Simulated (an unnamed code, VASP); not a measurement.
**Two plane-wave programs on V**

Contents of INCAR:

```
SYSTEM = V
PREC = Accurate
ENCUT = 500
EDIFF = 1E-7
ISMEAR = 1
SIGMA = 0.1
LREAL = .False.
LASPH = .True.
NELM = 200
ALGO = Normal
ISIF = 3
LWAVE = .False.
LCHARG = .False.
ISPIN = 2
MAGMOM = 1.5
LORBIT = 11
LMAXMIX = 4
GGA = PE
IBRION = 2
NSW = 80
EDIFFG = -0.01
GGA_COMPAT = .False.
NELMIN = 4
```

KPOINTS

```
Automatic mesh
0
Gamma
  11 11 11
  0 0 0
```

The input POSCAR:

```
V
1.0
   -1.5143500000      1.5143500000      1.5143500000
    1.5143500000     -1.5143500000      1.5143500000
    1.5143500000      1.5143500000     -1.5143500000
V
1
Direct
    0.0000000000      0.0000000000      0.0000000000
```

Input for the unnamed code:

```yaml
crystal:
  lattice:
    bravais: bcc
    a: 3.0287
  space_group: 229
  atoms:
    - { symbol: V, position: [0.0, 0.0, 0.0] }
  reduce_to_primitive: true
basis:
  ecutwfc: 630.0
kpoints:
  mp_grid:
    grid: [11, 11, 11]
    shift: [0.0, 0.0, 0.0]
hamiltonian:
  xc: pbe
magnetization:
  spin_polarized: true
  per_species:
    V: 1.5
scf:
  n_extra_bands: 2
  convergence:
    dr2_threshold: 1.0e-07
  occupations:
    method: methfessel_paxton
relax:
  density_extrapolation: second_order
  cell:
    stress_tol: 0.01
```

Alike in both runs: task relaxation of cell and atoms; functional PBE; k mesh 11 × 11 × 11; collinear spin.

|  | VASP | unnamed code |
| --- | --- | --- |
| version | VASP 6.6.1 | unnamed code |
| potentials or method | VASP PAW PBE potentials, release 64 (V_sv), cutoff 500 eV | plane waves, PAW |
| occupations | methfessel-paxton of order 1, width 0.1 eV | methfessel-paxton of order 1 |
| valence electrons in the cell | 13 | 13 |

```csv
,VASP,unnamed code,unnamed code less VASP
net moment per atom (μB),0.00,0.00,0.000
relaxed volume (Å³/atom),13.48,13.46,-0.020
relaxed length of the cell vector where the two differ most in proportion (Å),2.597,2.595,-0.0013
```

The unnamed code's warnings: moment headroom below auto, seeded moment not kept, stress scf threshold loose.
